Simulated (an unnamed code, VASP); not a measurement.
One calculation of HgF3, two programs

```xyz
4
Lattice="0.0000 2.9847 2.9847 2.9847 0.0000 2.9847 2.9847 2.9847 0.0000" Properties=species:S:1:pos:R:3 pbc="T T T"
Hg    0.0000    0.0000    0.0000
F     1.4924    1.4924    1.4924
F     4.4771    4.4771    4.4771
F     2.9847    2.9847    2.9847
```

Alike in both runs: task single point; functional LDA; k mesh 12 × 12 × 12; occupations gaussian, width 0.1 eV; collinear spin.

|  | VASP | unnamed code |
| --- | --- | --- |
| version | VASP 6.6.1 | unnamed code |
| potentials or method | VASP PAW LDA potentials, release 64 (Hg, F) | scalar-relativistic, plane waves, PAW |
| plane-wave cutoff (eV) | 520 | 420 |
| valence electrons in the cell | 33 | 41 |

```tsv
	VASP	unnamed code	unnamed code less VASP
gap on the k mesh at the Fermi level (eV)	none	none	-
pressure (GPa)	-16.4	-16.5	-0.08
net moment per atom (μB)	0.25	0.25	+0.001
size of the moment on the site where the two differ most (μB)	0.51	0.57	+0.059
```

LDA's correlation is that of Perdew and Zunger in VASP and of Perdew and Wang (1992) in the unnamed code. Site moments also hang on the region over which each program counts them. A gap of «none» marks a metal or a gap that the smearing closes. VASP's potentials hold 33 valence electrons a cell and the unnamed code's 41, so a difference there can come from the potentials and not from the codes.

Neither program's run includes spin-orbit coupling.

Run times:

- unnamed code: 15 s of wall time on 1 thread of an AMD EPYC 7R43 (Zen 3), started by `dft run input.yaml --threads 1 --pin off --max-ram 2560MiB --backend cpu --events-out ev --progress --plain --runs-dir out`.

Each time is that of a single run on a shared host, so it is rough. A run may also have computed things that aren't shown. The unnamed code was a development build. These times show the scale of the cost.
